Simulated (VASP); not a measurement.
# W (Im-3m) in VASP: a series of runs

Runs on W. Level: PBE+D3(BJ). Tasks: relaxation of cell and atoms, single point.

Program: VASP 6.6.1. These are calculated values, not measurements. Logs are shortened: lines on timing, memory, paths and dates and some standing lists are left out, and cuts for length are marked.

## Step 1: The cell of the first run

Symmetry: Im-3m, No. 229, cubic system. The conventional cell has a = 3.150 Å, b = 3.150 Å, c = 3.150 Å, α = 90.00°, β = 90.00°, γ = 90.00°. Within 3.6 Å of W (site symmetry m-3m) lie 14 W at 2.73 to 3.15 Å.

## Step 2: Relaxation of cell and atoms, PBE+D3(BJ)

File INCAR:

```
SYSTEM = W
PREC     = Accurate       ! precision mode
ENCUT    = 500            ! plane-wave cutoff, eV
EDIFF    = 1E-7           ! SCF threshold, eV
ISMEAR   = 0              ! smearing method
SIGMA    = 0.1            ! smearing width, eV
LREAL    = .False.        ! projectors in reciprocal space
LASPH    = .True.         ! aspherical terms in the spheres
NELM     = 120            ! most SCF steps
ALGO     = Normal         ! electronic algorithm
ISIF     = 3              ! what is computed and relaxed
LWAVE    = .False.        ! write WAVECAR
LCHARG   = .False.        ! write CHGCAR
GGA      = PE             ! functional
IVDW     = 12             ! dispersion correction
IBRION   = 2              ! ionic algorithm
NSW      = 100            ! ionic steps
EDIFFG   = -0.002         ! ionic threshold
GGA_COMPAT= .False.      
NELMIN   = 4
```

File KPOINTS:

```
Automatic mesh
0
Gamma
  18 18 18
  0 0 0
```

File POSCAR:

```
W
1.0
   -1.5750000000      1.5750000000      1.5750000000
    1.5750000000     -1.5750000000      1.5750000000
    1.5750000000      1.5750000000     -1.5750000000
W
1
Direct
    0.0000000000      0.0000000000      0.0000000000
```

Potentials or basis: VASP PAW PBE potentials, release 64 (W_sv).

Run with:

```bash
$ cat potpaw_PBE.64/W_sv/POTCAR > POTCAR
$ mpirun -np 1 vasp_std > vasp.out
```

OUTCAR:

```text
SYSTEM = W
   PREC = Accurate
   ENCUT = 500
   EDIFF = 1E-7
   ISMEAR = 0
   LREAL = .False.
   LASPH = .True.
   NELM = 120
   ISIF = 3
   GGA = PE
   IVDW = 12
   IBRION = 2
   NSW = 100
   EDIFFG = -0.002
   NELMIN = 4
 IVDW          = 12

 ion  position               nearest neighbor table
   1  0.000  0.000  0.000-

  LATTYP: Found a body centered cubic cell.
 ALAT       =     3.1500000000

  Lattice vectors:

 A1 = (  -1.5750000000,   1.5750000000,   1.5750000000)
 A2 = (   1.5750000000,  -1.5750000000,   1.5750000000)
 A3 = (   1.5750000000,   1.5750000000,  -1.5750000000)

Analysis of symmetry for initial positions (statically):
=====================================================================
 Subroutine PRICEL returns:
 Original cell was already a primitive cell.

 Routine SETGRP: Setting up the symmetry group for a
 body centered cubic supercell.

 Subroutine GETGRP returns: Found 48 space group operations
 (whereof 48 operations were pure point group operations)
 out of a pool of 48 trial point group operations.

The static configuration has the point symmetry O_h .

Analysis of symmetry for dynamics (positions and initial velocities):
=====================================================================
 Subroutine PRICEL returns:
 Original cell was already a primitive cell.

 Routine SETGRP: Setting up the symmetry group for a
 body centered cubic supercell.

 Subroutine GETGRP returns: Found 48 space group operations
 (whereof 48 operations were pure point group operations)
 out of a pool of 48 trial point group operations.

The dynamic configuration has the point symmetry O_h .

 Subroutine INISYM returns: Found 48 space group operations
 (whereof 48 operations are pure point group operations),
 and found     1 'primitive' translations

----------------------------------------------------------------------------------------

                                     Primitive cell

  volume of cell :      15.6279

  direct lattice vectors                    reciprocal lattice vectors
    -1.575000000  1.575000000  1.575000000     0.000000000  0.317460317  0.317460317
     1.575000000 -1.575000000  1.575000000     0.317460317  0.000000000  0.317460317
     1.575000000  1.575000000 -1.575000000     0.317460317  0.317460317  0.000000000

  length of vectors
     2.727980022  2.727980022  2.727980022     0.448956686  0.448956686  0.448956686

  position of ions in fractional coordinates (direct lattice)
     0.000000000  0.000000000  0.000000000

  ion indices of the primitive-cell ions
   primitive index   ion index
                 1           1

----------------------------------------------------------------------------------------

 KPOINTS: Automatic mesh

Automatic generation of k-mesh.
 Grid dimensions read from file:
 generate k-points for:   18   18   18

 Generating k-lattice:

  Cartesian coordinates                     Fractional coordinates (reciprocal lattice)
     0.000000000  0.017636684  0.017636684     0.055555556  0.000000000  0.000000000
     0.017636684  0.000000000  0.017636684     0.000000000  0.055555556  0.000000000
     0.017636684  0.017636684  0.000000000     0.000000000  0.000000000  0.055555556

  Length of vectors
     0.024942038  0.024942038  0.024942038

  Shift w.r.t. Gamma in fractional coordinates (k-lattice)
     0.000000000  0.000000000  0.000000000

 Subroutine IBZKPT returns following result:
 ===========================================

 Found    195 irreducible k-points:

 Following reciprocal coordinates:
            Coordinates               Weight
  0.000000  0.000000  0.000000      1.000000
  0.055556  0.000000  0.000000     12.000000
  0.111111  0.000000  0.000000     12.000000
  0.166667  0.000000  0.000000     12.000000
  0.222222  0.000000  0.000000     12.000000
  0.277778  0.000000  0.000000     12.000000
[... 16 lines left out ...]
  0.333333  0.111111  0.000000     48.000000
  0.388889  0.111111 -0.000000     48.000000
 [... further k-points ...]
   k-points           NKPTS =    195   k-points in BZ     NKDIM =    195   number of bands    NBANDS=     11
   number of dos      NEDOS =    301   number of ions     NIONS =      1
   total plane-waves  NPLWV =   8000
   dimension x,y,z NGX =    20 NGY =   20 NGZ =   20
   dimension x,y,z NGXF=    40 NGYF=   40 NGZF=   40
   ions per type =               1
   NGX,Y,Z   is equivalent  to a cutoff of  12.19, 12.19, 12.19 a.u.
   NGXF,Y,Z  is equivalent  to a cutoff of  24.38, 24.38, 24.38 a.u.
 SYSTEM =  W
   PREC   = accura    normal or accurate (medium, high low for compatibility)
   ISTART =      0    job   : 0-new  1-cont  2-samecut
   ICHARG =      2    charge: 1-file 2-atom 10-const
   ISPIN  =      1    spin polarized calculation?
   LNONCOLLINEAR =      F non collinear calculations
   LSORBIT =      F    spin-orbit coupling
   LASPH  =      T    aspherical Exc in radial PAW
   ENCUT  =  500.0 eV  36.75 Ry    6.06 a.u.   4.97  4.97  4.97*2*pi/ulx,y,z
   NELM   =    120;   NELMIN=  4; NELMDL= -5     # of ELM steps
   EDIFF  = 0.1E-06   stopping-criterion for ELM
   LREAL  =      F    real-space projection
   EDIFFG = -.2E-02   stopping-criterion for IOM
   NSW    =    100    number of steps for IOM
   IBRION =      2    ionic relax: 0-MD 1-quasi-New 2-CG
   NFREE  =      1    steps in history (QN), initial steepest desc. (CG)
   ISIF   =      3    stress and relaxation
   ISYM   =      2    0-nonsym 1-usesym 2-fastsym
   POTIM  = 0.5000    time-step for ionic-motion
   TEBEG  =    0.0;   TEEND  =   0.0 temperature during run
   PSTRESS=    0.0 pullay stress
   NELECT =      14.0000    total number of electrons
   NUPDOWN=      -1.0000    fix difference up-down
   EMIN   =  10.00;   EMAX   =-10.00  energy-range for DOS
   EFERMI =   0.00;   METHOD = LEGACY
   ISMEAR =     0;   SIGMA  =   0.10  broadening in eV -4-tet -1-fermi 0-gaus
   EFERMI_NEDOS =   21; number of points for ismear=-14 and -15
   IALGO  =     38    algorithm
   IMIX   =      4    mixing-type and parameters
     AMIX     =   0.40;   BMIX     =  1.00
     AMIX_MAG =   1.60;   BMIX_MAG =  1.00
  volume/ion in A,a.u.               =      15.63       105.46
  Fermi-wavevector in a.u.,A,eV,Ry     =   1.578157  2.982285 33.886404  2.490580
  Thomas-Fermi vector in A             =   2.678731
   LORBIT       =      0    0 simple, 1 ext, 2 COOP (PROOUT), +10 PAW based schemes
   GGA     = PE    functional components
   LHFCALC =     F    Hartree Fock is set to
   AEXX    =    0.0000 exact exchange contribution
   IVDW    =    12    specifies the selected vdW correction
   LEPSILON=     F    determine dielectric tensor
   LRPA    =     F    only Hartree local field effects (RPA)
 conjugate gradient relaxation of ions
 non-spin polarized calculation
 Gauss-broadening in eV      SIGMA  =   0.10
  energy-cutoff  :      500.00
  volume of cell :       15.63
 maximum number of plane-waves:       410
   NGX =  9   NGY =  9   NGZ =  9

--------------------------------------- Ionic step        1  -------------------------------------------

 number of electron      14.0000005 magnetization

 Free energy of the ion-electron system (eV)
  ---------------------------------------------------
  ext. energy  EPLUGINS =         0.00000000
  ---------------------------------------------------
  free energy    TOTEN  =       -12.93308643 eV

  energy without entropy =      -12.92968017  energy(sigma->0) =      -12.93138330

------------------------ aborting loop because EDIFF is reached ----------------------------------------

 Edisp (eV)   -0.70558

 E8    (eV) :    -0.3618

  FORCE on cell =-STRESS in cart. coord.  units (eV):
  Direction    XX          YY          ZZ          XY          YZ          ZX
  --------------------------------------------------------------------------------------
  -------------------------------------------------------------------------------------
  Total       0.34651     0.34651     0.34651     0.00000    -0.00000     0.00000
  in kB      35.52412    35.52412    35.52412     0.00000    -0.00000     0.00000
  external pressure =       35.52 kB  Pullay stress =        0.00 kB
[... 98 lines left out ...]
  energy  without entropy=      -13.6370454993  energy(sigma->0) =      -13.63877222

--------------------------------------- Ionic step        4  -------------------------------------------

 number of electron      14.0000004 magnetization

 Free energy of the ion-electron system (eV)
  ---------------------------------------------------
  ext. energy  EPLUGINS =         0.00000000
  ---------------------------------------------------
  free energy    TOTEN  =       -12.94264192 eV

  energy without entropy =      -12.93918954  energy(sigma->0) =      -12.94091573

 E-fermi :  11.4922     XC(G=0): -13.6606

 val. band max:       11.4891430701   @ k =  -0.2778   0.3333   0.2222
 cond. band min:      11.5033732221   @ k =   0.5000   0.5000   0.2222
 fundamental gap:      0.0142301520
 Fermi energy:        11.4922089178

 k-point     1 :       0.0000    0.0000    0.0000
  band No.  band energies     occupation
      1     -62.6795      2.00000
      2     -26.2364      2.00000
      3     -26.2364      2.00000
      4     -26.2364      2.00000
      5       1.8381      2.00000
      6      10.2624      2.00000
      7      10.2624      2.00000
      8      10.2624      2.00000
      9      13.7673      0.00000
     10      13.7673      0.00000
     11      26.0202      0.00000
[... 309 lines left out ...]
 k-point    24 :       0.3889    0.1111   -0.0000
  band No.  band energies     occupation
      1     -62.5431      2.00000
      2     -27.4592      2.00000
      3     -26.6953      2.00000
      4     -26.3015      2.00000
      5       5.6383      2.00000
      6       8.0653      2.00000
      7      10.9106      2.00000
      8      13.5381      0.00000
      9      14.8771      0.00000
     10      17.9587      0.00000
     11      22.4731      0.00000

 [... further k-points ...]

------------------------ aborting loop because EDIFF is reached ----------------------------------------

 Edisp (eV)   -0.69786

 E8    (eV) :    -0.3578

  FORCE on cell =-STRESS in cart. coord.  units (eV):
  Direction    XX          YY          ZZ          XY          YZ          ZX
  --------------------------------------------------------------------------------------
  -------------------------------------------------------------------------------------
  Total       0.00197     0.00197     0.00197     0.00000     0.00000     0.00000
  in kB       0.19982     0.19982     0.19982     0.00000     0.00000     0.00000
  external pressure =        0.20 kB  Pullay stress =        0.00 kB
[... 16 lines left out ...]
  FREE ENERGIE OF THE ION-ELECTRON SYSTEM (eV)
  ---------------------------------------------------
  free  energy   TOTEN  =       -13.6404995259 eV

  energy  without entropy=      -13.6370471479  energy(sigma->0) =      -13.63877334

 reached required accuracy - stopping structural energy minimisation
```

Run time: 70 s. Hardware: 1 thread of Intel Xeon (Emerald Rapids), shared host; peak memory 0.17 GiB.

What came out:

| Item | Value |
| --- | --- |
| Free energy | -13.6405 eV |
| Relaxed volume | 15.80 Å³/atom |
| Relaxed cell | a = 2.738 Å, b = 2.738 Å, c = 2.738 Å, α = 109.47°, β = 109.47°, γ = 109.47° |
| Space group after relaxing (to 0.1 Å) | Im-3m (No. 229) |
| Energy gained by relaxing | 1.8 meV/atom |
| Ionic steps | 4 |
| Pressure after relaxing | 0.0 GPa |
| Band gap on the k mesh | zero (bands 7 and 8 overlap by 6.43 eV) |
| Dispersion energy per atom | -0.698 eV |

The path:
```tsv
step	energy change (eV)	largest force (eV/Å)	pressure (GPa)	volume (Å³)
1	0.0000	0.0000	3.55	15.63
2	0.0218	0.0000	-11.62	16.42
3	-0.0018	0.0000	-0.05	15.80
4	-0.0018	0.0000	0.02	15.80
```

Final structure:
```
CELL_PARAMETERS angstrom
-1.58060 1.58060 1.58060
1.58060 -1.58060 1.58060
1.58060 1.58060 -1.58060
ATOMIC_POSITIONS crystal
W 0.00000 0.00000 0.00000
```

Caveat: spin-orbit coupling is left out, which moves the levels of the heavy elements.

## Step 3: Single point, PBE+D3(BJ)

This run uses another cell than the first one, of 15.77 Å³/atom.

File INCAR:

```
SYSTEM = W
PREC = Accurate
ENCUT = 500
EDIFF = 1E-6
ISMEAR = 0
SIGMA = 0.1
LREAL = .FALSE.
LASPH = .TRUE.
NELM = 120
ALGO = Normal
ISIF = 2
LWAVE = .FALSE.
LCHARG = .FALSE.
GGA = PE
IVDW = 12
NBANDS = 13
GGA_COMPAT = .FALSE.
```

File KPOINTS:

```
Automatic mesh
0
G
  18 18 18
  0 0 0
```

File POSCAR:

```
W
1.0
   -1.5797573803      1.5797573803      1.5797573803
    1.5797573803     -1.5797573803      1.5797573803
    1.5797573803      1.5797573803     -1.5797573803
W
1
Direct
    0.0000000000      0.0000000000      0.0000000000
```

Potentials or basis: VASP PAW PBE potentials, release 64 (W_sv).

Run with:

```bash
$ cat potpaw_PBE.64/W_sv/POTCAR > POTCAR
$ mpirun -np 1 vasp_std > vasp.out
```

It took 25 s on 1 thread of Intel Xeon 8481C, shared host; peak memory 0.16 GiB.

It converged, with:

```yaml
Free_energy: -13.6406 eV
Pressure: 0.5 GPa
Band_gap_on_the_k_mesh: zero (bands 7 and 8 overlap by 6.44 eV)
Dispersion_energy_per_atom: -0.699 eV
```

Levels at points of the mesh, in eV from the Fermi level:
```
           k point  band 3  band 4  band 5  band 6  band 7  band 8  band 9  band 10  band 11  band 12
(0.00, 0.00, 0.00)  -37.72  -37.72   -9.66   -1.23   -1.23   -1.23    2.28     2.28    14.53    14.53
(0.50, 0.00, 0.00)  -38.15  -37.73   -6.31   -3.59    0.70    2.18    3.16     6.20    11.17    11.50
(0.50, 0.50, 0.50)  -38.64  -38.64   -5.87   -5.87    5.21    5.21    5.21     8.29     8.29     8.29
```

Caveat: spin-orbit coupling is left out, which moves the levels of the heavy elements.
